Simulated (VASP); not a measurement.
# As in VASP: single point with PBE+D3(BJ)

Aim: the single point of As with PBE+D3(BJ).

Everything below comes from runs of VASP 6.6.1. Logs are shortened: lines on timing, memory, paths and dates and some standing lists are left out, and cuts for length are marked.

### Step 1. The cell of the first run

The cell holds a sheet with vacuum, 2 atoms: a = 3.571 Å, b = 3.571 Å, c = 26.600 Å, α = 90.00°, β = 90.00°, γ = 120.00°.

### Step 2. Single point, PBE+D3(BJ)

The input, INCAR:

```
PREC = Accurate
ENCUT = 400
EDIFF = 1E-6
ISMEAR = 0
SIGMA = 0.03
LREAL = False
LASPH = True
NELM = 120
ALGO = Normal
ISIF = 2
LWAVE = False
LCHARG = False
LDIPOL = True
IDIPOL = 3
DIPOL = 0.5 0.5 0.289
GGA = PE
IVDW = 12
NBANDS = 12
GGA_COMPAT = False
NELMDL = -8
```

The input, KPOINTS:

```
Automatic mesh
0
Gamma
  12 12 1
```

The input, POSCAR:

```
As
1.0
    3.5708955359      0.0000000000      0.0000000000
   -1.7854477679      3.0924862483      0.0000000000
    0.0000000000      0.0000000000     26.6000000028
As
2
Direct
    0.3333333333      0.6666666667      0.2631908330
    0.6666666667      0.3333333333      0.3157565354
```

Potentials or basis: VASP PAW PBE potentials, release 64 (As).

Started as:

```
cat potpaw_PBE.64/As/POTCAR > POTCAR
mpirun -np 1 vasp_std > vasp.out
```

OUTCAR:

```text
PREC = Accurate
   ENCUT = 400
   EDIFF = 1E-6
   ISMEAR = 0
   LREAL = False
   LASPH = True
   NELM = 120
   ISIF = 2
   GGA = PE
   IVDW = 12
   NELMDL = -8
 IVDW          = 12

 ion  position               nearest neighbor table
   1  0.333  0.667  0.263-   2 2.49   2 2.49   2 2.49
   2  0.667  0.333  0.316-   1 2.49   1 2.49   1 2.49

  LATTYP: Found a hexagonal cell.
 ALAT       =     3.5708955359
 C/A-ratio  =     7.4491117803

  Lattice vectors:

 A1 = (   3.5708955359,   0.0000000000,   0.0000000000)
 A2 = (  -1.7854477679,   3.0924862483,   0.0000000000)
 A3 = (   0.0000000000,   0.0000000000,  26.6000000028)

Analysis of symmetry for initial positions (statically):
=====================================================================
 Subroutine PRICEL returns:
 Original cell was already a primitive cell.

 Routine SETGRP: Setting up the symmetry group for a
 hexagonal supercell.

 Subroutine GETGRP returns: Found 12 space group operations
 (whereof  6 operations were pure point group operations)
 out of a pool of 24 trial point group operations.

The static configuration has the point symmetry C_3v.
 The point group associated with its full space group is D_3d.

Analysis of symmetry for dynamics (positions and initial velocities):
=====================================================================
 Subroutine PRICEL returns:
 Original cell was already a primitive cell.

 Routine SETGRP: Setting up the symmetry group for a
 hexagonal supercell.

 Subroutine GETGRP returns: Found 12 space group operations
 (whereof  6 operations were pure point group operations)
 out of a pool of 24 trial point group operations.

The dynamic configuration has the point symmetry C_3v.
 The point group associated with its full space group is D_3d.

 Subroutine INISYM returns: Found 12 space group operations
 (whereof  6 operations are pure point group operations),
 and found     1 'primitive' translations

----------------------------------------------------------------------------------------

                                     Primitive cell

  volume of cell :     293.7423

  direct lattice vectors                    reciprocal lattice vectors
     3.570895536  0.000000000  0.000000000     0.280041796  0.161682206  0.000000000
    -1.785447768  3.092486248  0.000000000     0.000000000  0.323364413  0.000000000
     0.000000000  0.000000000 26.600000003     0.000000000  0.000000000  0.037593985

  length of vectors
     3.570895536  3.570895536 26.600000003     0.323364413  0.323364413  0.037593985

  position of ions in fractional coordinates (direct lattice)
     0.333333333  0.666666667  0.263190833
     0.666666667  0.333333333  0.315756535

  ion indices of the primitive-cell ions
   primitive index   ion index
                 1           1
                 2           2

----------------------------------------------------------------------------------------

 KPOINTS: Automatic mesh

Automatic generation of k-mesh.
 Grid dimensions read from file:
 generate k-points for:   12   12    1

 Generating k-lattice:

  Cartesian coordinates                     Fractional coordinates (reciprocal lattice)
     0.023336816  0.013473517  0.000000000     0.083333333  0.000000000  0.000000000
     0.000000000  0.026947034  0.000000000     0.000000000  0.083333333  0.000000000
     0.000000000  0.000000000  0.037593985     0.000000000  0.000000000  1.000000000

  Length of vectors
     0.026947034  0.026947034  0.037593985

  Shift w.r.t. Gamma in fractional coordinates (k-lattice)
     0.000000000  0.000000000  0.000000000

 Subroutine IBZKPT returns following result:
 ===========================================

 Found     19 irreducible k-points:

 Following reciprocal coordinates:
            Coordinates               Weight
  0.000000  0.000000  0.000000      1.000000
  0.083333 -0.000000  0.000000      6.000000
  0.166667  0.000000  0.000000      6.000000
  0.250000  0.000000  0.000000      6.000000
  0.333333  0.000000  0.000000      6.000000
  0.416667  0.000000  0.000000      6.000000
[... 11 lines left out ...]
  0.333333  0.250000  0.000000     12.000000
  0.333333  0.333333  0.000000      2.000000
   k-points           NKPTS =     19   k-points in BZ     NKDIM =     19   number of bands    NBANDS=     12
   number of dos      NEDOS =    301   number of ions     NIONS =      2
   total plane-waves  NPLWV = 103680
   dimension x,y,z NGX =    24 NGY =   24 NGZ =  180
   dimension x,y,z NGXF=    48 NGYF=   48 NGZF=  360
   ions per type =               2
   NGX,Y,Z   is equivalent  to a cutoff of  11.17, 11.17, 11.25 a.u.
   NGXF,Y,Z  is equivalent  to a cutoff of  22.35, 22.35, 22.50 a.u.
 SYSTEM =  unknown system
   PREC   = accura    normal or accurate (medium, high low for compatibility)
   ISTART =      0    job   : 0-new  1-cont  2-samecut
   ICHARG =      2    charge: 1-file 2-atom 10-const
   ISPIN  =      1    spin polarized calculation?
   LNONCOLLINEAR =      F non collinear calculations
   LSORBIT =      F    spin-orbit coupling
   LASPH  =      T    aspherical Exc in radial PAW
   ENCUT  =  400.0 eV  29.40 Ry    5.42 a.u.   5.82  5.82 43.38*2*pi/ulx,y,z
   NELM   =    120;   NELMIN=  2; NELMDL= -8     # of ELM steps
   EDIFF  = 0.1E-05   stopping-criterion for ELM
   LREAL  =      F    real-space projection
   EDIFFG = 0.1E-04   stopping-criterion for IOM
   NSW    =      0    number of steps for IOM
   IBRION =     -1    ionic relax: 0-MD 1-quasi-New 2-CG
   NFREE  =      0    steps in history (QN), initial steepest desc. (CG)
   ISIF   =      2    stress and relaxation
   ISYM   =      2    0-nonsym 1-usesym 2-fastsym
   POTIM  = 0.5000    time-step for ionic-motion
   TEBEG  =    0.0;   TEEND  =   0.0 temperature during run
   PSTRESS=    0.0 pullay stress
   NELECT =      10.0000    total number of electrons
   NUPDOWN=      -1.0000    fix difference up-down
   EMIN   =  10.00;   EMAX   =-10.00  energy-range for DOS
   EFERMI =   0.00;   METHOD = LEGACY
   ISMEAR =     0;   SIGMA  =   0.03  broadening in eV -4-tet -1-fermi 0-gaus
   EFERMI_NEDOS =   21; number of points for ismear=-14 and -15
   IALGO  =     38    algorithm
   IMIX   =      4    mixing-type and parameters
     AMIX     =   0.40;   BMIX     =  1.00
     AMIX_MAG =   1.60;   BMIX_MAG =  1.00
  volume/ion in A,a.u.               =     146.87       991.14
  Fermi-wavevector in a.u.,A,eV,Ry     =   0.530582  1.002655  3.830277  0.281517
  Thomas-Fermi vector in A             =   1.553210
   LORBIT       =      0    0 simple, 1 ext, 2 COOP (PROOUT), +10 PAW based schemes
   GGA     = PE    functional components
   LHFCALC =     F    Hartree Fock is set to
   AEXX    =    0.0000 exact exchange contribution
   IVDW    =    12    specifies the selected vdW correction
   LEPSILON=     F    determine dielectric tensor
   LRPA    =     F    only Hartree local field effects (RPA)
 non-spin polarized calculation
 Gauss-broadening in eV      SIGMA  =   0.03
  energy-cutoff  :      400.00
  volume of cell :      293.74
 maximum number of plane-waves:      5380
 NGX is ok and might be reduce to    24

 dipolmoment           0.000000      0.000000     -0.000005 electrons x Angstroem

 number of electron      10.0000000 magnetization

 dipolmoment           0.000000      0.000000      0.000000 electrons x Angstroem

 Free energy of the ion-electron system (eV)
  ---------------------------------------------------
  ext. energy  EPLUGINS =         0.00000000
  ---------------------------------------------------
  free energy    TOTEN  =        -9.32823579 eV

  energy without entropy =       -9.32823579  energy(sigma->0) =       -9.32823579

 E-fermi :  -3.6550     XC(G=0):  -1.9859

 val. band max:       -3.8443036541   @ k =   0.0000   0.0000   0.0000
 cond. band min:      -2.2958162864   @ k =   0.3333   0.0000   0.0000
 fundamental gap:      1.5484873678
 Fermi energy:        -3.6550157063

 k-point     1 :       0.0000    0.0000    0.0000
  band No.  band energies     occupation
      1     -17.5281      2.00000
      2     -11.1285      2.00000
      3      -4.5395      2.00000
      4      -3.8443      2.00000
      5      -3.8443      2.00000
      6      -1.8090      0.00000
      7      -0.3275      0.00000
      8      -0.3275      0.00000
      9       0.9148      0.00000
     10       1.1717      0.00000
     11       1.6022      0.00000
     12       1.9050      0.00000

 k-point     2 :       0.0833   -0.0000    0.0000
  band No.  band energies     occupation
      1     -17.4334      2.00000
      2     -11.1095      2.00000
      3      -4.7608      2.00000
      4      -4.4907      2.00000
      5      -4.0591      2.00000
      6      -1.2059      0.00000
      7      -0.4274      0.00000
      8      -0.1105      0.00000
      9       1.0552      0.00000
     10       1.2844      0.00000
     11       1.7113      0.00000
     12       2.0177      0.00000

 k-point     3 :       0.1667    0.0000    0.0000
  band No.  band energies     occupation
      1     -17.1521      2.00000
      2     -11.1001      2.00000
      3      -6.1305      2.00000
      4      -4.5333      2.00000
      5      -4.3812      2.00000
      6      -1.5926      0.00000
      7       0.2811      0.00000
      8       0.3100      0.00000
      9       1.4009      0.00000
     10       1.6361      0.00000
     11       2.0356      0.00000
     12       2.3441      0.00000

 k-point     4 :       0.2500    0.0000    0.0000
  band No.  band energies     occupation
      1     -16.6942      2.00000
      2     -11.2665      2.00000
      3      -7.1848      2.00000
      4      -5.0329      2.00000
      5      -4.3649      2.00000
      6      -2.1605      0.00000
      7       0.4715      0.00000
      8       0.6052      0.00000
      9       1.7516      0.00000
     10       2.1645      0.00000
     11       2.5713      0.00000
     12       2.8509      0.00000

 k-point     5 :       0.3333    0.0000    0.0000
  band No.  band energies     occupation
      1     -16.0859      2.00000
      2     -11.8102      2.00000
      3      -7.6163      2.00000
      4      -5.4376      2.00000
      5      -4.6881      2.00000
      6      -2.2958      0.00000
      7      -0.0508      0.00000
      8       0.6957      0.00000
      9       2.4331      0.00000
     10       2.6371      0.00000
     11       3.2436      0.00000
     12       3.5952      0.00000
[... 153 lines left out ...]
      1     -14.7282      2.00000
      2     -13.1792      2.00000
      3      -7.7313      2.00000
      4      -6.4106      2.00000
      5      -5.5204      2.00000
      6      -1.2718      0.00000
      7      -0.1867      0.00000
      8       0.2822      0.00000
      9       2.8939      0.00000
     10       4.8202      0.00000
     11       4.9365      0.00000
     12       5.1656      0.00000

 k-point    17 :       0.2500    0.2500    0.0000
  band No.  band energies     occupation
      1     -15.1805      2.00000
      2     -12.6095      2.00000
      3      -7.7039      2.00000
      4      -6.9123      2.00000
      5      -4.9880      2.00000
      6      -1.3084      0.00000
      7      -0.4134      0.00000
      8       1.0824      0.00000
      9       3.6269      0.00000
     10       3.6455      0.00000
     11       4.2570      0.00000
     12       4.6009      0.00000

 k-point    18 :       0.3333    0.2500    0.0000
  band No.  band energies     occupation
      1     -14.5243      2.00000
      2     -13.2722      2.00000
      3      -8.1243      2.00000
      4      -6.4185      2.00000
      5      -5.4891      2.00000
      6      -1.7055      0.00000
      7       0.1951      0.00000
      8       0.8232      0.00000
      9       3.8921      0.00000
     10       4.4760      0.00000
     11       4.6946      0.00000
     12       5.2272      0.00000

 k-point    19 :       0.3333    0.3333    0.0000
  band No.  band energies     occupation
      1     -13.8806      2.00000
      2     -13.8806      2.00000
      3      -8.3641      2.00000
      4      -5.9327      2.00000
      5      -5.9327      2.00000
      6      -1.9603      0.00000
      7       0.6905      0.00000
      8       0.6905      0.00000
      9       4.1904      0.00000
     10       5.1260      0.00000
     11       5.1260      0.00000
     12       5.9012      0.00000

------------------------ aborting loop because EDIFF is reached ----------------------------------------

 vacuum level on the upper side and lower side of the slab       (xc-potential included)        -0.008        -0.008

 Edisp (eV)   -0.42372

 E8    (eV) :    -0.1923

  FORCE on cell =-STRESS in cart. coord.  units (eV):
  Direction    XX          YY          ZZ          XY          YZ          ZX
  --------------------------------------------------------------------------------------
  -------------------------------------------------------------------------------------
  Total       0.07151     0.07151     0.11801     0.00000    -0.00000    -0.00000
  in kB       0.39005     0.39005     0.64368     0.00000    -0.00000    -0.00000
  external pressure =        0.47 kB  Pullay stress =        0.00 kB

 VOLUME and BASIS-vectors are now :
 -----------------------------------------------------------------------------
  energy-cutoff  :      400.00
  volume of cell :      293.74
      direct lattice vectors                 reciprocal lattice vectors
     3.570895536  0.000000000  0.000000000     0.280041796  0.161682206  0.000000000
    -1.785447768  3.092486248  0.000000000     0.000000000  0.323364413  0.000000000
     0.000000000  0.000000000 26.600000003     0.000000000  0.000000000  0.037593985

 POSITION                                       TOTAL-FORCE (eV/Angst)
 -----------------------------------------------------------------------------------
     -0.00000      2.06166      7.00088        -0.000000      0.000000     -0.089798
      1.78545      1.03083      8.39912         0.000000     -0.000000      0.089798
 -----------------------------------------------------------------------------------
    total drift:                                0.000000     -0.000000      0.000002

  FREE ENERGIE OF THE ION-ELECTRON SYSTEM (eV)
  ---------------------------------------------------
  free  energy   TOTEN  =        -9.7519606647 eV

  energy  without entropy=       -9.7519606647  energy(sigma->0) =       -9.75196066

 vacuum level on the upper side and lower side of the slab         1.430         1.429
```

It used 57 s of CPU time on 1 thread of Intel(R) Xeon(R) Processor (Emerald Rapids), with other jobs on the host.

Results:

```
Free energy                : -9.7520 eV
Largest force              : 0.090 eV/Å
Band gap on the k mesh     : 1.55 eV (least direct gap 2.04 eV)
Dispersion energy per atom : -0.212 eV
```

Forces on the atoms (eV/Å):
```
As   0.000  0.000 -0.090
As   0.000  0.000  0.090
```
